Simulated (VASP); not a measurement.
A run of VASP 6.6.1:

Contents of INCAR:

```
SYSTEM = Mg
PREC = Accurate
ENCUT = 600
EDIFF = 1E-6
ISMEAR = -1
SIGMA = 0.05
LREAL = .False.
LASPH = .True.
NELM = 120
ALGO = Normal
ISIF = 2
LWAVE = .False.
LCHARG = .False.
GGA = PS
NBANDS = 9
GGA_COMPAT = .False.
```

The input KPOINTS:

```
Automatic mesh
0
Gamma
  12 12 6
  0 0 0
```

The input POSCAR:

```
Mg
1.0
    3.2305542618      0.0000000000      0.0000000000
   -1.6152771309      2.7977420590      0.0000000000
    0.0000000000      0.0000000000      5.2448063036
Mg
2
Direct
    0.3333333333      0.6666666667      0.2500000000
    0.6666666667      0.3333333333      0.7500000000
```

Potentials or basis: VASP PAW PBE potentials, release 64 (Mg).

The run is started by

```console
$ cat potpaw_PBE.64/Mg/POTCAR > POTCAR
$ mpirun -np 1 vasp_std > vasp.out
```

Hardware: 1 thread of Intel Xeon 8481C, on a shared host.

Question: How long does it take, and how much memory?

Answer: It took 37 s on 1 thread of Intel Xeon 8481C (shared host), peak memory 0.19 GiB. Counts: scf iterations 9, k points 76.
